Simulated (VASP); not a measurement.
# MoW2 (P-1) in VASP: single point with PBE

Aim: the single point of MoW2 with PBE.

Program: VASP 6.6.1. These are calculated values, not measurements. Logs are shortened: lines on timing, memory, paths and dates and some standing lists are left out, and cuts for length are marked.

## 1. The cell of the first run

The typed cell holds 6 atoms: a = 4.494 Å, b = 5.270 Å, c = 5.268 Å, α = 95.29°, β = 115.26°, γ = 115.23°.

## 2. Single point, PBE

File INCAR:

```
SYSTEM = MoW2
PREC = Accurate
ENCUT = 520
EDIFF = 1E-6
ISMEAR = 0
SIGMA = 0.2
LREAL = .False.
LASPH = .True.
NELM = 60
ALGO = Fast
ISIF = 2
LWAVE = .False.
LCHARG = .False.
GGA = PE
NBANDS = 51
```

File KPOINTS:

```
Automatic mesh
0
Gamma
  6 6 6
  0 0 0
```

File POSCAR:

```
MoW2
1.0
    0.6645603087     -2.2516634817      3.8325051157
    2.0416867640     -2.2462773593     -4.3077903464
    2.7092230225      4.4934204892     -0.4654477178
Mo W
2 4
Direct
   -0.0000493072      0.9999865878      0.9999837603
    0.5000468339      0.5000146129      0.5000169910
    0.6653945383      0.3321311054      0.9987885930
    0.1655619129      0.8321659472      0.4987778215
    0.3344301345      0.6678355146      1.0012084676
    0.8346158875      0.1678662320      0.5012243666
```

Potentials or basis: VASP PAW PBE potentials, release 64 (Mo_sv, W_sv).

Run with:

```sh
$ cat potpaw_PBE.64/Mo_sv/POTCAR potpaw_PBE.64/W_sv/POTCAR > POTCAR
$ mpirun -np 1 vasp_std > vasp.out
```

OUTCAR:

```text
SYSTEM = MoW2
   PREC = Accurate
   ENCUT = 520
   EDIFF = 1E-6
   ISMEAR = 0
   LREAL = .False.
   LASPH = .True.
   NELM = 60
   ISIF = 2
   GGA = PE

 ion  position               nearest neighbor table
   1  1.000  1.000  1.000-   2 2.75   2 2.75   4 2.75   6 2.75   5 2.75   3 2.75   3 2.75   5 2.75
                             4 3.18   6 3.18   4 3.18   6 3.18   5 3.18   3 3.18
   2  0.500  0.500  0.500-   1 2.75   1 2.75   5 2.75   3 2.75   4 2.75   6 2.75   6 2.75   4 2.75
                             5 3.18   3 3.18   5 3.18   3 3.18   4 3.18   6 3.18
   3  0.665  0.332  0.999-   4 2.75   4 2.75   2 2.75   1 2.75   1 2.75   5 2.76   6 2.76   5 2.76
                             6 3.17   6 3.17   5 3.17   2 3.18   2 3.18   1 3.18
   4  0.166  0.832  0.499-   3 2.75   3 2.75   1 2.75   2 2.75   2 2.75   6 2.76   5 2.76   6 2.76
                             5 3.17   5 3.17   6 3.17   1 3.18   1 3.18   2 3.18
   5  0.334  0.668  0.001-   6 2.75   6 2.75   2 2.75   1 2.75   1 2.75   3 2.76   4 2.76   3 2.76
                             4 3.17   4 3.17   3 3.17   2 3.18   2 3.18   1 3.18
   6  0.835  0.168  0.501-   5 2.75   5 2.75   1 2.75   2 2.75   2 2.75   4 2.76   3 2.76   4 2.76
                             3 3.17   3 3.17   4 3.17   1 3.18   1 3.18   2 3.18

  LATTYP: Found a triclinic cell.
 ALAT       =     8.2577494677
 B/A-ratio  =     0.5442657660
 C/A-ratio  =     0.6656260364
 COS(alpha) =     0.0001506223
 COS(beta)  =     0.3332671374
 COS(gamma) =     0.8165311687

  Lattice vectors:

 A1 = (  -3.3708073814,   6.7496043227,  -3.3572198850)
 A2 = (  -0.6645603087,   2.2516634817,  -3.8325051157)
 A3 = (  -5.4154700952,   0.0045203518,   0.9407329485)

Analysis of symmetry for initial positions (statically):
=====================================================================
 Subroutine PRICEL returns:
 Original cell was already a primitive cell.

 Routine SETGRP: Setting up the symmetry group for a
 triclinic supercell.

 Subroutine GETGRP returns: Found  1 space group operations
 (whereof  1 operations were pure point group operations)
 out of a pool of  2 trial point group operations.

The static configuration has the point symmetry C_1 .

Analysis of symmetry for dynamics (positions and initial velocities):
=====================================================================
 Subroutine PRICEL returns:
 Original cell was already a primitive cell.

 Routine SETGRP: Setting up the symmetry group for a
 triclinic supercell.

 Subroutine GETGRP returns: Found  1 space group operations
 (whereof  1 operations were pure point group operations)
 out of a pool of  2 trial point group operations.

The dynamic configuration has the point symmetry C_1 .

 Subroutine INISYM returns: Found  1 space group operations
 (whereof  1 operations are pure point group operations),
 and found     1 'primitive' translations

----------------------------------------------------------------------------------------

                                     Primitive cell

  volume of cell :      96.1808

  direct lattice vectors                    reciprocal lattice vectors
     0.664560309 -2.251663482  3.832505116     0.212123920 -0.111461661  0.158657769
     2.041686764 -2.246277359 -4.307790346     0.168152412 -0.111170156 -0.094472202
     2.709223022  4.493420489 -0.465447718     0.190355797  0.111119546  0.032276778

  length of vectors
     4.494410340  5.269848621  5.267576165     0.287389191  0.222618585  0.222765961

  position of ions in fractional coordinates (direct lattice)
     0.999950693  0.999986588  0.999983760
     0.500046834  0.500014613  0.500016991
     0.665394538  0.332131105  0.998788593
     0.165561913  0.832165947  0.498777821
     0.334430135  0.667835515  0.001208468
     0.834615887  0.167866232  0.501224367

  ion indices of the primitive-cell ions
   primitive index   ion index
                 1           1
                 2           2
                 3           3
                 4           4
                 5           5
                 6           6

----------------------------------------------------------------------------------------

 KPOINTS: Automatic mesh

Automatic generation of k-mesh.
 Grid dimensions read from file:
 generate k-points for:    6    6    6

 Generating k-lattice:

  Cartesian coordinates                     Fractional coordinates (reciprocal lattice)
     0.035353987 -0.018576943  0.026442961     0.166666667  0.000000000 -0.000000000
     0.028025402 -0.018528359 -0.015745367     0.000000000  0.166666667 -0.000000000
     0.031725966  0.018519924  0.005379463     0.000000000 -0.000000000  0.166666667

  Length of vectors
     0.047898198  0.037103097  0.037127660

  Shift w.r.t. Gamma in fractional coordinates (k-lattice)
     0.000000000  0.000000000  0.000000000

 Subroutine IBZKPT returns following result:
 ===========================================

 Found    112 irreducible k-points:

 Following reciprocal coordinates:
            Coordinates               Weight
  0.000000  0.000000  0.000000      1.000000
  0.166667  0.000000 -0.000000      2.000000
  0.333333  0.000000  0.000000      2.000000
  0.500000  0.000000 -0.000000      1.000000
 -0.000000  0.166667 -0.000000      2.000000
  0.166667  0.166667  0.000000      2.000000
[... 16 lines left out ...]
  0.333333  0.000000  0.166667      2.000000
  0.500000 -0.000000  0.166667      2.000000
 [... further k-points ...]
   k-points           NKPTS =    112   k-points in BZ     NKDIM =    112   number of bands    NBANDS=     51
   number of dos      NEDOS =    301   number of ions     NIONS =      6
   total plane-waves  NPLWV =  57600
   dimension x,y,z NGX =    36 NGY =   40 NGZ =   40
   dimension x,y,z NGXF=    72 NGYF=   80 NGZF=   80
   ions per type =               2   4
   NGX,Y,Z   is equivalent  to a cutoff of  13.32, 12.62, 12.62 a.u.
   NGXF,Y,Z  is equivalent  to a cutoff of  26.63, 25.24, 25.25 a.u.
 SYSTEM =  MoW2
   PREC   = accura    normal or accurate (medium, high low for compatibility)
   ISTART =      0    job   : 0-new  1-cont  2-samecut
   ICHARG =      2    charge: 1-file 2-atom 10-const
   ISPIN  =      1    spin polarized calculation?
   LNONCOLLINEAR =      F non collinear calculations
   LSORBIT =      F    spin-orbit coupling
   LASPH  =      T    aspherical Exc in radial PAW
   ENCUT  =  520.0 eV  38.22 Ry    6.18 a.u.   8.36  9.80  9.79*2*pi/ulx,y,z
   NELM   =     60;   NELMIN=  2; NELMDL= -5     # of ELM steps
   EDIFF  = 0.1E-05   stopping-criterion for ELM
   LREAL  =      F    real-space projection
   EDIFFG = 0.1E-04   stopping-criterion for IOM
   NSW    =      0    number of steps for IOM
   IBRION =     -1    ionic relax: 0-MD 1-quasi-New 2-CG
   NFREE  =      0    steps in history (QN), initial steepest desc. (CG)
   ISIF   =      2    stress and relaxation
   ISYM   =      2    0-nonsym 1-usesym 2-fastsym
   POTIM  = 0.5000    time-step for ionic-motion
   TEBEG  =    0.0;   TEEND  =   0.0 temperature during run
   PSTRESS=    0.0 pullay stress
   NELECT =      84.0000    total number of electrons
   NUPDOWN=      -1.0000    fix difference up-down
   EMIN   =  10.00;   EMAX   =-10.00  energy-range for DOS
   EFERMI =   0.00;   METHOD = LEGACY
   ISMEAR =     0;   SIGMA  =   0.20  broadening in eV -4-tet -1-fermi 0-gaus
   EFERMI_NEDOS =   21; number of points for ismear=-14 and -15
   IALGO  =     68    algorithm
   IMIX   =      4    mixing-type and parameters
     AMIX     =   0.40;   BMIX     =  1.00
     AMIX_MAG =   1.60;   BMIX_MAG =  1.00
  volume/ion in A,a.u.               =      16.03       108.18
  Fermi-wavevector in a.u.,A,eV,Ry     =   1.564847  2.957132 33.317212  2.448746
  Thomas-Fermi vector in A             =   2.667410
   LORBIT       =      0    0 simple, 1 ext, 2 COOP (PROOUT), +10 PAW based schemes
   GGA     = PE    functional components
   LHFCALC =     F    Hartree Fock is set to
   AEXX    =    0.0000 exact exchange contribution
   IVDW    =     0    specifies the selected vdW correction
   LEPSILON=     F    determine dielectric tensor
   LRPA    =     F    only Hartree local field effects (RPA)
 non-spin polarized calculation
 RMM-DIIS sequential band-by-band and
 Gauss-broadening in eV      SIGMA  =   0.20
  energy-cutoff  :      520.00
  volume of cell :       96.18
 maximum number of plane-waves:      2608
 NGX is ok and might be reduce to    36

 number of electron      84.0000003 magnetization

 Free energy of the ion-electron system (eV)
  ---------------------------------------------------
  ext. energy  EPLUGINS =         0.00000000
  ---------------------------------------------------
  free energy    TOTEN  =       -73.72024800 eV

  energy without entropy =      -73.65087218  energy(sigma->0) =      -73.68556009

 E-fermi :  11.5635     XC(G=0): -13.4703

 val. band max:       11.5271852392   @ k =   0.1667   0.1667   0.0000
 cond. band min:      11.5943403333   @ k =   0.3333  -0.3333   0.3333
 fundamental gap:      0.0671550941
 Fermi energy:        11.5634668756

 k-point     1 :       0.0000    0.0000    0.0000
  band No.  band energies     occupation
      1     -62.5571      2.00000
      2     -62.4648      2.00000
      3     -62.4626      2.00000
      4     -62.4421      2.00000
      5     -49.5601      2.00000
      6     -49.4576      2.00000
[... 43 lines left out ...]
     50      14.2661      0.00000
     51      14.4463      0.00000

 k-point     2 :       0.1667    0.0000   -0.0000
  band No.  band energies     occupation
      1     -62.5484      2.00000
      2     -62.4658      2.00000
      3     -62.4637      2.00000
      4     -62.4486      2.00000
      5     -49.5536      2.00000
      6     -49.4647      2.00000
[... 43 lines left out ...]
     50      13.9947      0.00000
     51      14.7988      0.00000

 k-point     3 :       0.3333    0.0000    0.0000
  band No.  band energies     occupation
      1     -62.5254      2.00000
      2     -62.4676      2.00000
      3     -62.4675      2.00000
      4     -62.4662      2.00000
      5     -49.5354      2.00000
      6     -49.4840      2.00000
[... 43 lines left out ...]
     50      14.1208      0.00000
     51      14.6291      0.00000
[... 1027 lines left out ...]
 k-point    23 :       0.3333    0.0000    0.1667
  band No.  band energies     occupation
      1     -62.5083      2.00000
      2     -62.4888      2.00000
      3     -62.4746      2.00000
      4     -62.4551      2.00000
      5     -49.5100      2.00000
      6     -49.5096      2.00000
[... 43 lines left out ...]
     50      14.1959      0.00000
     51      14.3386      0.00000

 k-point    24 :       0.5000   -0.0000    0.1667
  band No.  band energies     occupation
      1     -62.5106      2.00000
      2     -62.4810      2.00000
      3     -62.4802      2.00000
      4     -62.4549      2.00000
      5     -49.5358      2.00000
      6     -49.4839      2.00000
[... 43 lines left out ...]
     50      14.2178      0.00000
     51      14.4381      0.00000

 [... further k-points ...]
[... 5 lines left out ...]
  --------------------------------------------------------------------------------------
  -------------------------------------------------------------------------------------
  Total        0.2902587      0.2654097      0.2920861      0.0011333      0.0009385     -0.0114633
  in kB        4.8351249      4.4211898      4.8655649      0.0188793      0.0156331     -0.1909557
  external PRESSURE =       4.7072932 kB  Pullay stress =       0.0000000 kB

 VOLUME and BASIS-vectors are now :
 -----------------------------------------------------------------------------
  energy-cutoff  :      520.00
  volume of cell :       96.18
      direct lattice vectors                 reciprocal lattice vectors
     0.664560309 -2.251663482  3.832505116     0.212123920 -0.111461661  0.158657769
     2.041686764 -2.246277359 -4.307790346     0.168152412 -0.111170156 -0.094472202
     2.709223022  4.493420489 -0.465447718     0.190355797  0.111119546  0.032276778

 POSITION                                       TOTAL-FORCE (eV/Angst)
 -----------------------------------------------------------------------------------
      5.41537     -0.00445     -0.94086         0.001341     -0.000193      0.001736
      2.70784     -0.00232     -0.47026        -0.001378      0.000077     -0.001432
      3.82624      2.24367      0.65449         0.000862     -0.003524      0.002603
      3.16035     -0.00085     -3.18243        -0.002122      0.003235     -0.004978
      1.58903     -2.24774     -1.59575         0.002616     -0.002385      0.005557
      2.25531     -0.00414      2.24224        -0.001319      0.002790     -0.003487
 -----------------------------------------------------------------------------------
    total drift:                               -0.000012     -0.000003      0.000017

  FREE ENERGIE OF THE ION-ELECTRON SYSTEM (eV)
  ---------------------------------------------------
  free  energy   TOTEN  =       -73.7202480041 eV

  energy  without entropy=      -73.6508721775  energy(sigma->0) =      -73.68556009
```

It took 8.2 min on 1 thread of Intel Xeon Platinum 8488C (Sapphire Rapids), shared host; peak memory 0.53 GiB.

What came out:

```yaml
Free_energy: -73.7202 eV
Pressure: 0.5 GPa
Largest_force: 0.007 eV/Å
Band_gap_on_the_k_mesh: zero (bands 42 and 43 overlap by 1.93 eV)
```

Forces on the atoms (eV/Å):
```
Mo   0.001  0.000  0.002
Mo  -0.001  0.000 -0.001
W    0.001 -0.004  0.003
W   -0.002  0.003 -0.005
W    0.003 -0.002  0.006
W   -0.001  0.003 -0.003
```

Levels at points of the mesh, in eV from the Fermi level:
```
           k point  band 38  band 39  band 40  band 41  band 42  band 43  band 44  band 45  band 46  band 47
(0.00, 0.00, 0.00)    -1.94    -1.80    -1.24    -1.23    -1.22     0.97     1.21     1.67     1.85     1.85
(0.50, 0.00, 0.00)    -2.03    -1.88    -1.88    -1.44    -1.44     0.39     0.39     0.49     0.49     1.59
(0.00, 0.50, 0.00)    -1.83    -1.71    -1.71    -0.68    -0.68     0.07     0.07     0.24     0.24     0.83
(0.50, 0.50, 0.00)    -2.28    -1.94    -1.80     0.87     0.95     0.96     1.21     1.27     1.66     1.77
(0.00, 0.00, 0.50)    -1.91    -1.72    -1.72    -0.38    -0.38     1.02     1.02     1.35     1.35     1.43
(0.50, 0.00, 0.50)    -2.28    -1.94    -1.80     0.87     0.95     0.96     1.21     1.27     1.66     1.77
(0.00, 0.50, 0.50)    -2.45    -2.37    -2.28     0.87     0.95     1.27     1.77     2.17     2.17     2.23
(0.50, 0.50, 0.50)    -2.03    -1.88    -1.88    -1.44    -1.43     0.39     0.39     0.49     0.49     1.59
```

Caveat: spin-orbit coupling is left out, which moves the levels of the heavy elements.

The gap in the log of VASP goes by the Fermi energy; the results here count the filled bands.